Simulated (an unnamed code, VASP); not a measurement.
# KI in VASP and in the unnamed code

The input INCAR:

```
SYSTEM = KI
PREC = Accurate ; ENCUT = 520
EDIFF = 1E-6 ; ISMEAR = 0
SIGMA = 0.05 ; LREAL = .FALSE.
LASPH = .TRUE. ; NELM = 100
ALGO = Normal ; ISIF = 2
LWAVE = .FALSE. ; LCHARG = .FALSE.
GGA = PS ; NBANDS = 15
```

File KPOINTS:

```
regular mesh
0
G
  6 6 6
  0 0 0
```

The input POSCAR:

```
KI
1.0
    4.4628445264      0.0000000000      0.0000000000
    0.0000000000      4.4628445264      0.0000000000
    0.0000000000      0.0000000000      3.9479009272
K I
1 1
Direct
    0.0000000000      0.0000000000      0.0000000000
    0.5000000000      0.5000000000      0.5000000000
```

Input for the unnamed code:

```yaml
crystal:
  lattice:
    - [4.4628445264, 0.0, 0.0]
    - [0.0, 4.4628445264, 0.0]
    - [0.0, 0.0, 3.9479009272]
  atoms:
    - { symbol: K, position: [0.0, 0.0, 0.0] }
    - { symbol: I, position: [0.5, 0.5, 0.5] }
basis:
  ecutwfc: 420
kpoints:
  mp_grid: { grid: [6, 6, 6] }
hamiltonian:
  xc: pbesol
scf:
  occupations: { method: gaussian, width: 0.05 }
output:
  forces: true
  stress: true
  eigenvalues: true
```

Change from the starting cell: strain +0.040 along x and y, -0.080 along z, atoms carried along.

Alike in both runs: task single point; functional PBEsol; k mesh 6 × 6 × 6; occupations gaussian, width 0.05 eV; no spin polarisation.

```csv
,VASP,unnamed code
version,VASP 6.6.1,unnamed code
potentials or method,"VASP PAW PBE potentials, release 64 (K_sv, I)","scalar-relativistic, plane waves, PAW"
plane-wave cutoff (eV),520,420
valence electrons in the cell,16,26
```

```csv
,VASP,unnamed code,unnamed code less VASP
gap on the k mesh at the Fermi level (eV),2.50,2.50,+0.004
least direct gap on the mesh (eV),2.75,2.75,+0.003
pressure (GPa),-0.3,-0.4,-0.04
"traceless stress, the component that is largest in VASP (GPa)",2.64,2.64,+0.003
```

VASP's potentials were made for PBE, not for PBEsol. VASP's potentials hold 16 valence electrons a cell and the unnamed code's 26, so a difference there can come from the potentials and not from the codes.

Neither program's run includes spin-orbit coupling.
